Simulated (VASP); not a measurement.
A run of VASP 6.6.1:

File INCAR:

```
SYSTEM = Al2O3
PREC     = Accurate       ! precision mode
ENCUT    = 520            ! plane-wave cutoff, eV
EDIFF    = 1E-6           ! SCF threshold, eV
ISMEAR   = -1             ! smearing method
SIGMA    = 0.3            ! smearing width, eV
LREAL    = Auto         
LASPH    = .TRUE.         ! aspherical terms in the spheres
NELM     = 100            ! most SCF steps
ALGO     = Normal         ! electronic algorithm
ISIF     = 2              ! what is computed and relaxed
LWAVE    = .FALSE.        ! write WAVECAR
LCHARG   = .TRUE.         ! write CHGCAR
LELF     = .TRUE.         ! ELF
LVHAR    = .TRUE.       
NBANDS   = 64             ! bands
```

Contents of KPOINTS:

```
Automatic mesh
0
G
  3 3 3
  0 0 0
```

POSCAR

```
Al2O3
1.0
   -2.3621000000     -1.3637590000      8.5873330000
    2.3621000000     -1.3637590000      8.5873330000
    0.0000000000      2.7275180000      8.5873330000
Al O
8 12
Direct
    0.1907796993      0.2168158536      0.1389769394
    0.1290731076      0.1303431639     -0.0023166575
    0.3571409516      0.3736940187      0.2814583692
    0.4692872104      0.4696682273      0.3543914023
    0.6967379222      0.7447883858      0.5999573518
    0.5782798742      0.6310295461      0.5055536227
    0.8396099905      0.9048908846      0.7561008833
    0.9633381935      0.9696884750      0.8758081583
    0.3578224812      0.9725297332      0.5550760088
    0.7292377489      0.3486442092      0.8544292728
    0.9825939894      0.6889993067      0.2453697471
    0.1523592043      0.6369280202      0.8679677113
    0.9010876163      0.2423940809      0.5319977561
    0.5508640737      0.9695593025      0.1503165380
    0.8271861317      0.5103917539      0.1054196085
    0.1326254866      0.8759471072      0.3923163667
    0.4787329409      0.1805237203      0.7469308012
    0.7067536039      0.1408165140      0.3100186236
    0.4294310682      0.6962275629      0.0289373302
    0.0787608774      0.4518610848      0.6496164192
```

Potentials or basis: VASP PAW LDA potentials, release 64 (Al, O).

Command:

```sh
$ cat potpaw_LDA.64/Al/POTCAR potpaw_LDA.64/O/POTCAR > POTCAR
$ mpirun -np 1 vasp_std > vasp.out
```

Hardware: 1 thread of AMD EPYC 9R45 96-Core Processor (Zen 5), with other jobs on the host.

Q: Estimate the wall time of this run.

A: Run time: 16 min on 1 thread of AMD EPYC 9R45 96-Core Processor (Zen 5), with other jobs on the host, peak memory 0.5 GiB. Counts: scf iterations 16, k points 14.
